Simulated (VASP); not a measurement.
# WS2 in VASP: single point with PBEsol

Aim: the single point of WS2 with PBEsol.

Everything below comes from runs of VASP 6.6.1. Logs are shortened: lines on timing, memory, paths and dates and some standing lists are left out, and cuts for length are marked.

### Step 1. The cell of the first run

The cell holds a slab with vacuum, 3 atoms: a = 3.143 Å, b = 3.143 Å, c = 24.860 Å, α = 90.00°, β = 90.00°, γ = 120.00°.

### Step 2. Single point, PBEsol

Input file INCAR:

```
SYSTEM = WS2
PREC = Accurate
ENCUT = 400
EDIFF = 1E-6
ISMEAR = 0
SIGMA = 0.04
LREAL = .FALSE.
LASPH = .TRUE.
NELM = 120
ALGO = Normal
ISIF = 2
LWAVE = .FALSE.
LCHARG = .TRUE.
LDIPOL = .TRUE.
IDIPOL = 3
DIPOL = 0.5 0.5 0.632
GGA = PS
LELF = .TRUE.
LVHAR = .TRUE.
LVACPOTAV = .TRUE.
NBANDS = 20
GGA_COMPAT = .FALSE.
NELMDL = -8
```

Input file KPOINTS:

```
regular mesh
0
G
  12 12 1
  0 0 0
```

Input file POSCAR:

```
WS2
1.0
    3.1432510682      0.0000000000      0.0000000000
   -1.5716255341      2.7221352755      0.0000000000
    0.0000000000      0.0000000000     24.8600000000
S W
2 1
Direct
    0.0000000000      0.0000000000      0.5687777216
    0.0000000000      0.0000000000      0.6949194638
    0.3333333333      0.6666666667      0.6318519102
```

Potentials or basis: VASP PAW PBE potentials, release 64 (S, W_sv).

Launch:

```
$ cat potpaw_PBE.64/S/POTCAR potpaw_PBE.64/W_sv/POTCAR > POTCAR
$ mpirun -np 1 vasp_std > vasp.out
```

OUTCAR:

```text
SYSTEM = WS2
   PREC = Accurate
   ENCUT = 400
   EDIFF = 1E-6
   ISMEAR = 0
   LREAL = .FALSE.
   LASPH = .TRUE.
   NELM = 120
   ISIF = 2
   GGA = PS
   NELMDL = -8

 ion  position               nearest neighbor table
   1  0.000  0.000  0.569-   3 2.40   3 2.40   3 2.40
   2  0.000  0.000  0.695-   3 2.40   3 2.40   3 2.40
   3  0.333  0.667  0.632-   2 2.40   2 2.40   2 2.40   1 2.40   1 2.40   1 2.40

  LATTYP: Found a hexagonal cell.
 ALAT       =     3.1432510682
 C/A-ratio  =     7.9090086858

  Lattice vectors:

 A1 = (   3.1432510682,   0.0000000000,   0.0000000000)
 A2 = (  -1.5716255341,   2.7221352755,   0.0000000000)
 A3 = (   0.0000000000,   0.0000000000,  24.8600000000)

Analysis of symmetry for initial positions (statically):
=====================================================================
 Subroutine PRICEL returns:
 Original cell was already a primitive cell.

 Routine SETGRP: Setting up the symmetry group for a
 hexagonal supercell.

 Subroutine GETGRP returns: Found 12 space group operations
 (whereof  6 operations were pure point group operations)
 out of a pool of 24 trial point group operations.

The static configuration has the point symmetry C_3v.
 The point group associated with its full space group is D_3h.

Analysis of symmetry for dynamics (positions and initial velocities):
=====================================================================
 Subroutine PRICEL returns:
 Original cell was already a primitive cell.

 Routine SETGRP: Setting up the symmetry group for a
 hexagonal supercell.

 Subroutine GETGRP returns: Found 12 space group operations
 (whereof  6 operations were pure point group operations)
 out of a pool of 24 trial point group operations.

The dynamic configuration has the point symmetry C_3v.
 The point group associated with its full space group is D_3h.

 Subroutine INISYM returns: Found 12 space group operations
 (whereof  6 operations are pure point group operations),
 and found     1 'primitive' translations

----------------------------------------------------------------------------------------

                                     Primitive cell

  volume of cell :     212.7110

  direct lattice vectors                    reciprocal lattice vectors
     3.143251068  0.000000000  0.000000000     0.318141942  0.183679336  0.000000000
    -1.571625534  2.722135275  0.000000000     0.000000000  0.367358672  0.000000000
     0.000000000  0.000000000 24.860000000     0.000000000  0.000000000  0.040225261

  length of vectors
     3.143251068  3.143251068 24.860000000     0.367358672  0.367358672  0.040225261

  position of ions in fractional coordinates (direct lattice)
     0.000000000  0.000000000  0.568777722
     0.000000000  0.000000000  0.694919464
     0.333333333  0.666666667  0.631851910

  ion indices of the primitive-cell ions
   primitive index   ion index
                 1           1
                 2           2
                 3           3

----------------------------------------------------------------------------------------

 KPOINTS: regular mesh

Automatic generation of k-mesh.
 Grid dimensions read from file:
 generate k-points for:   12   12    1

 Generating k-lattice:

  Cartesian coordinates                     Fractional coordinates (reciprocal lattice)
     0.026511829  0.015306611  0.000000000     0.083333333  0.000000000  0.000000000
     0.000000000  0.030613223  0.000000000     0.000000000  0.083333333  0.000000000
     0.000000000  0.000000000  0.040225261     0.000000000  0.000000000  1.000000000

  Length of vectors
     0.030613223  0.030613223  0.040225261

  Shift w.r.t. Gamma in fractional coordinates (k-lattice)
     0.000000000  0.000000000  0.000000000

 Subroutine IBZKPT returns following result:
 ===========================================

 Found     19 irreducible k-points:

 Following reciprocal coordinates:
            Coordinates               Weight
  0.000000  0.000000  0.000000      1.000000
  0.083333  0.000000  0.000000      6.000000
  0.166667 -0.000000  0.000000      6.000000
  0.250000  0.000000  0.000000      6.000000
  0.333333  0.000000  0.000000      6.000000
  0.416667 -0.000000  0.000000      6.000000
[... 11 lines left out ...]
  0.333333  0.250000  0.000000     12.000000
  0.333333  0.333333  0.000000      2.000000
   k-points           NKPTS =     19   k-points in BZ     NKDIM =     19   number of bands    NBANDS=     20
   number of dos      NEDOS =    301   number of ions     NIONS =      3
   total plane-waves  NPLWV =  93312
   dimension x,y,z NGX =    24 NGY =   24 NGZ =  162
   dimension x,y,z NGXF=    48 NGYF=   48 NGZF=  324
   ions per type =               2   1
   NGX,Y,Z   is equivalent  to a cutoff of  12.69, 12.69, 10.83 a.u.
   NGXF,Y,Z  is equivalent  to a cutoff of  25.39, 25.39, 21.67 a.u.
 SYSTEM =  WS2
   PREC   = accura    normal or accurate (medium, high low for compatibility)
   ISTART =      0    job   : 0-new  1-cont  2-samecut
   ICHARG =      2    charge: 1-file 2-atom 10-const
   ISPIN  =      1    spin polarized calculation?
   LNONCOLLINEAR =      F non collinear calculations
   LSORBIT =      F    spin-orbit coupling
   LASPH  =      T    aspherical Exc in radial PAW
   ENCUT  =  400.0 eV  29.40 Ry    5.42 a.u.   5.13  5.13 40.54*2*pi/ulx,y,z
   NELM   =    120;   NELMIN=  2; NELMDL= -8     # of ELM steps
   EDIFF  = 0.1E-05   stopping-criterion for ELM
   LREAL  =      F    real-space projection
   EDIFFG = 0.1E-04   stopping-criterion for IOM
   NSW    =      0    number of steps for IOM
   IBRION =     -1    ionic relax: 0-MD 1-quasi-New 2-CG
   NFREE  =      0    steps in history (QN), initial steepest desc. (CG)
   ISIF   =      2    stress and relaxation
   ISYM   =      2    0-nonsym 1-usesym 2-fastsym
   POTIM  = 0.5000    time-step for ionic-motion
   TEBEG  =    0.0;   TEEND  =   0.0 temperature during run
   PSTRESS=    0.0 pullay stress
   NELECT =      26.0000    total number of electrons
   NUPDOWN=      -1.0000    fix difference up-down
   EMIN   =  10.00;   EMAX   =-10.00  energy-range for DOS
   EFERMI =   0.00;   METHOD = LEGACY
   ISMEAR =     0;   SIGMA  =   0.04  broadening in eV -4-tet -1-fermi 0-gaus
   EFERMI_NEDOS =   21; number of points for ismear=-14 and -15
   IALGO  =     38    algorithm
   IMIX   =      4    mixing-type and parameters
     AMIX     =   0.40;   BMIX     =  1.00
     AMIX_MAG =   1.60;   BMIX_MAG =  1.00
  volume/ion in A,a.u.               =      70.90       478.48
  Fermi-wavevector in a.u.,A,eV,Ry     =   0.812461  1.535329  8.981114  0.660093
  Thomas-Fermi vector in A             =   1.922008
   LORBIT       =      0    0 simple, 1 ext, 2 COOP (PROOUT), +10 PAW based schemes
   GGA     = PS    functional components
   LHFCALC =     F    Hartree Fock is set to
   AEXX    =    0.0000 exact exchange contribution
   IVDW    =     0    specifies the selected vdW correction
   LEPSILON=     F    determine dielectric tensor
   LRPA    =     F    only Hartree local field effects (RPA)
 non-spin polarized calculation
 Gauss-broadening in eV      SIGMA  =   0.04
  energy-cutoff  :      400.00
  volume of cell :      212.71
 maximum number of plane-waves:      3889
 NGX is ok and might be reduce to    24
   NGX = 11   NGY = 11   NGZ = 81

 dipolmoment           0.000000      0.000000     -0.000000 electrons x Angstroem

 number of electron      25.9999996 magnetization

 dipolmoment           0.000000      0.000000      0.001130 electrons x Angstroem

 Free energy of the ion-electron system (eV)
  ---------------------------------------------------
  ext. energy  EPLUGINS =         0.00000000
  ---------------------------------------------------
  free energy    TOTEN  =       -25.24756390 eV

  energy without entropy =      -25.24756390  energy(sigma->0) =      -25.24756390

 E-fermi :  -2.4096     XC(G=0):  -3.1618

 val. band max:       -2.5882179904   @ k =   0.3333   0.3333   0.0000
 cond. band min:      -0.6351656589   @ k =   0.3333   0.3333   0.0000
 fundamental gap:      1.9530523314
 Fermi energy:        -2.4096253817

 k-point     1 :       0.0000    0.0000    0.0000
  band No.  band energies     occupation
      1     -76.4920      2.00000
      2     -40.7716      2.00000
      3     -40.5738      2.00000
      4     -40.5738      2.00000
      5     -17.4877      2.00000
      6     -15.7959      2.00000
[... 12 lines left out ...]
     19       2.8293      0.00000
     20       3.0636      0.00000

 k-point     2 :       0.0833    0.0000    0.0000
  band No.  band energies     occupation
      1     -76.4906      2.00000
      2     -40.7668      2.00000
      3     -40.6002      2.00000
      4     -40.5799      2.00000
      5     -17.3662      2.00000
      6     -15.7510      2.00000
[... 12 lines left out ...]
     19       2.9714      0.00000
     20       3.3500      0.00000

 k-point     3 :       0.1667   -0.0000    0.0000
  band No.  band energies     occupation
      1     -76.4869      2.00000
      2     -40.7537      2.00000
      3     -40.6717      2.00000
      4     -40.5965      2.00000
      5     -17.0197      2.00000
      6     -15.6233      2.00000
[... 12 lines left out ...]
     19       3.3834      0.00000
     20       3.8375      0.00000

 k-point     4 :       0.2500    0.0000    0.0000
  band No.  band energies     occupation
      1     -76.4819      2.00000
      2     -40.7680      2.00000
      3     -40.7358      2.00000
      4     -40.6191      2.00000
      5     -16.5033      2.00000
      6     -15.4351      2.00000
[... 314 lines left out ...]
 k-point    18 :       0.3333    0.2500    0.0000
  band No.  band energies     occupation
      1     -76.4699      2.00000
      2     -40.8902      2.00000
      3     -40.7755      2.00000
      4     -40.6933      2.00000
      5     -14.9630      2.00000
      6     -14.8547      2.00000
[... 12 lines left out ...]
     19       5.2467      0.00000
     20       6.6004      0.00000

 k-point    19 :       0.3333    0.3333    0.0000
  band No.  band energies     occupation
      1     -76.4692      2.00000
      2     -40.8597      2.00000
      3     -40.8220      2.00000
      4     -40.6909      2.00000
      5     -14.8612      2.00000
      6     -14.8078      2.00000
[... 12 lines left out ...]
     19       4.6146      0.00000
     20       6.7856      0.00000

------------------------ aborting loop because EDIFF is reached ----------------------------------------

  FORCE on cell =-STRESS in cart. coord.  units (eV):
  Direction    XX          YY          ZZ          XY          YZ          ZX
  --------------------------------------------------------------------------------------
  -------------------------------------------------------------------------------------
  Total        0.1135738      0.1135738      0.0319909      0.0000000      0.0000000      0.0000000
  in kB        0.8554580      0.8554580      0.2409612      0.0000000      0.0000000      0.0000000
  external PRESSURE =       0.6506257 kB  Pullay stress =       0.0000000 kB

 VOLUME and BASIS-vectors are now :
 -----------------------------------------------------------------------------
  energy-cutoff  :      400.00
  volume of cell :      212.71
      direct lattice vectors                 reciprocal lattice vectors
     3.143251068  0.000000000  0.000000000     0.318141942  0.183679336  0.000000000
    -1.571625534  2.722135275  0.000000000     0.000000000  0.367358672  0.000000000
     0.000000000  0.000000000 24.860000000     0.000000000  0.000000000  0.040225261

 POSITION                                       TOTAL-FORCE (eV/Angst)
 -----------------------------------------------------------------------------------
      0.00000      0.00000     14.13981         0.000000      0.000000     -0.018347
      0.00000      0.00000     17.27570        -0.000000      0.000000      0.018347
     -0.00000      1.81476     15.70784        -0.000000     -0.000000     -0.000000
 -----------------------------------------------------------------------------------
    total drift:                                0.000000     -0.000000      0.167139

  FREE ENERGIE OF THE ION-ELECTRON SYSTEM (eV)
  ---------------------------------------------------
  free  energy   TOTEN  =       -25.2475638981 eV

  energy  without entropy=      -25.2475638981  energy(sigma->0) =      -25.24756390

 vacuum level on the upper side and lower side of the slab         3.126         3.102
```

Run time: 3.3 min. Hardware: 1 thread of Intel Xeon 8481C, shared host; peak memory 0.3 GiB.

What came out:

```
Free energy            : -25.2476 eV
Largest force          : 0.018 eV/Å
Band gap on the k mesh : 1.95 eV
```

Forces in eV/Å, atoms in the order of the input:
```
S    0.000  0.000 -0.018
S    0.000  0.000  0.018
W    0.000  0.000  0.000
```

Levels at points of the mesh, in eV from the valence-band top:
```
           k point  band 9  band 10  band 11  band 12  band 13  band 14  band 15  band 16  band 17  band 18
(0.00, 0.00, 0.00)   -2.85    -2.21    -1.56    -1.56    -0.15     3.00     3.00     3.17     3.17     5.12
(0.50, 0.00, 0.00)   -4.53    -3.44    -2.20    -1.18    -0.97     3.02     3.43     4.09     4.86     5.18
```

Caveat: the PAW data sets were made with another functional, which shifts forces and pressure a little; spin-orbit coupling is left out, which moves the levels of the heavy elements.
